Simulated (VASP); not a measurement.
Set up this calculation in VASP 6.6.1, as the native input.

| Property | Result |
| --- | --- |
| Task | single point |
| Functional | PBE |
| Potentials or basis | VASP PAW PBE potentials, release 64 (Cu) |
| Cutoff | 520 eV |
| k mesh | 4 × 4 × 1 |
| Occupations | gaussian, width 0.05 eV |
| Spin | no spin polarisation |
| Dipole correction | no |
| Further INCAR settings | ALGO = Normal; EDIFF = 1e-06; NBANDS = 84 |

The structure of Cu lies in POSCAR:

```
Cu
1.0
    5.1053110000      0.0000000000      0.0000000000
    2.5526550000      4.4213290000      0.0000000000
    0.0000000000      0.0000000000     15.1684690000
Cu
13
Direct
    0.1666667508      0.1666666290      0.0659262316
    0.6666666529      0.1666666290      0.0659262316
    0.1666665963      0.6666667421      0.0659262316
    0.6666666943      0.6666667421      0.0659262316
   -0.1684017439      0.3349662511      0.2025385687
    0.3301801825      0.3348922914      0.2025067922
   -0.1684048700      0.8334068783      0.2025405464
    0.3310804020      0.8344459324      0.2027973950
    0.0005148425     -0.0002892795      0.3383115330
    0.4937210325      0.0001859169      0.3384826115
   -0.0044529053      0.5021922142      0.3437408218
    0.4937137683      0.5060467113      0.3384730522
    0.6660248139      0.1670022747      0.4611362557
```

One way to write it, as run:

INCAR

```
SYSTEM = Cu
  PREC = Accurate
  ENCUT = 520
  EDIFF = 1E-6
  ISMEAR = 0
  SIGMA = 0.05
  LREAL = .FALSE.
  LASPH = .TRUE.
  NELM = 60
  ALGO = Normal
  ISIF = 2
  LWAVE = .FALSE.
  LCHARG = .TRUE.
  GGA = PE
  LELF = .TRUE.
  LVHAR = .TRUE.
  NBANDS = 84
```

KPOINTS

```
Automatic mesh
0
G
  4 4 1
  0 0 0
```

Potentials or basis: VASP PAW PBE potentials, release 64 (Cu).

Run with:

```console
$ cat potpaw_PBE.64/Cu/POTCAR > POTCAR
$ mpirun -np 1 vasp_std > vasp.out
```

It gave:

```yaml
Largest_force: 0.086 eV/Å
Band_gap_on_the_k_mesh: zero (an odd number of electrons rules out a gap without spin polarisation)
```

Run time: 12 min on 1 thread of Intel(R) Xeon(R) Platinum 8259CL CPU @ 2.50GHz (Skylake/Cascade Lake) (shared host), peak memory 0.54 GiB.
